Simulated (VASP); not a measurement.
**GaN: relaxation of cell and atoms with r2SCAN**

Crystal: GaN.

```
Ga N
1.0
     3.18310    0.00000    0.00000
    -1.59155    2.75665    0.00000
     0.00000    0.00000    5.18358
Ga N
2 2
Direct
  0.33333 0.66667 0.99911
  0.66667 0.33333 0.49911
  0.33333 0.66667 0.37589
  0.66667 0.33333 0.87589
```

```json
{
  "Program": "VASP 6.6.1",
  "Task": "relaxation of cell and atoms",
  "Functional": "r2SCAN",
  "Potentials or basis": "VASP PAW PBE potentials, release 64 (Ga_d, N)",
  "Cutoff": "600 eV",
  "k mesh": "8 × 8 × 4",
  "Occupations": "gaussian, width 0.01 eV",
  "Spin": "no spin polarisation",
  "Target pressure": "7 GPa",
  "Dipole correction": "no",
  "Further INCAR settings": "ALGO = Normal; EDIFF = 1e-07; IBRION = 2; EDIFFG = -0.002; NSW = 100; ISIF = 3"
}
```

The relaxed volume is 11.06 Å³/atom and the relaxed cell is a = 3.154 Å, b = 3.154 Å, c = 5.137 Å, α = 90.00°, β = 90.00°, γ = 120.00°. The space group after relaxing (to 0.1 Å) is P6_3mc (No. 186) and the energy change on relaxing (the run minimises the enthalpy) is +7.7 meV/atom. The ionic steps are 8, the pressure after relaxing is 7.0 GPa and the band gap on the k mesh is 2.53 eV.

Step by step:
```tsv
step	energy change (eV)	largest force (eV/Å)	pressure (GPa)	volume (Å³)
1	0.0000	0.0001	1.12	45.48
2	0.1293	0.0200	15.14	42.79
3	0.0308	0.0111	7.02	44.24
4	0.0298	0.0109	6.90	44.26
5	0.0298	0.0019	6.90	44.26
6	0.0298	0.0003	6.90	44.26
7	0.0309	0.0010	7.13	44.24
8	0.0307	0.0011	6.99	44.24
```

Final structure:
```
Ga N
1.0
     3.15358    0.00000    0.00000
    -1.57679    2.73108    0.00000
     0.00000    0.00000    5.13687
Ga N
2 2
Direct
  0.33333 0.66667 0.99920
  0.66667 0.33333 0.49920
  0.33333 0.66667 0.37580
  0.66667 0.33333 0.87580
```

Levels at points of the mesh, in eV from the valence-band top:
```csv
k point,band 14,band 15,band 16,band 17,band 18,band 19,band 20,band 21,band 22
"(0.00, 0.00, 0.00)",-1.10,-1.10,-0.04,0.00,0.00,2.53,5.01,10.13,10.76
"(0.50, 0.00, 0.00)",-5.50,-4.43,-2.94,-2.33,-1.07,5.67,6.28,6.64,9.59
"(0.00, 0.00, 0.50)",-3.99,-0.56,-0.56,-0.56,-0.56,4.95,4.95,9.33,9.33
"(0.50, 0.00, 0.50)",-6.88,-2.08,-2.08,-2.02,-2.02,4.98,4.98,8.60,8.60
```

It took 27 min on 1 thread of Intel Xeon 8259CL, on a shared host, peak memory 0.21 GiB.

Caveat: the cell is relaxed towards a set pressure, so the run minimises the enthalpy, not the energy; the PAW data sets were made with another functional, which shifts forces and pressure a little.
